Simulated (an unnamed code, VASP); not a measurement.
One calculation of Ag, two programs

```
Ag
1.0
     2.94662    0.00000    0.00000
    -1.47331    2.55184    0.00000
     0.00000    0.00000    4.78566
Ag
2
Direct
  0.33333 0.66667 0.25000
  0.66667 0.33333 0.75000
```

Alike in both runs: task single point; functional LDA; k mesh 14 × 14 × 8; occupations fermi-dirac, width 0.1 eV; no spin polarisation.

|  | VASP | unnamed code |
| --- | --- | --- |
| version | VASP 6.6.1 | unnamed code |
| potentials or method | VASP PAW LDA potentials, release 64 (Ag), cutoff 520 eV | plane waves (420 eV) with PAW, scalar-relativistic |
| valence electrons in the cell | 22 | 38 |

|  | VASP | unnamed code | unnamed code less VASP |
| --- | --- | --- | --- |
| pressure (GPa) | -11.2 | -11.3 | -0.15 |
| traceless stress, the component that is largest in VASP (GPa) | 0.23 | 0.24 | +0.007 |

LDA's correlation is that of Perdew and Zunger in VASP and of Perdew and Wang (1992) in the unnamed code. VASP's potentials hold 22 valence electrons a cell and the unnamed code's 38, so a difference there can come from the potentials and not from the codes.
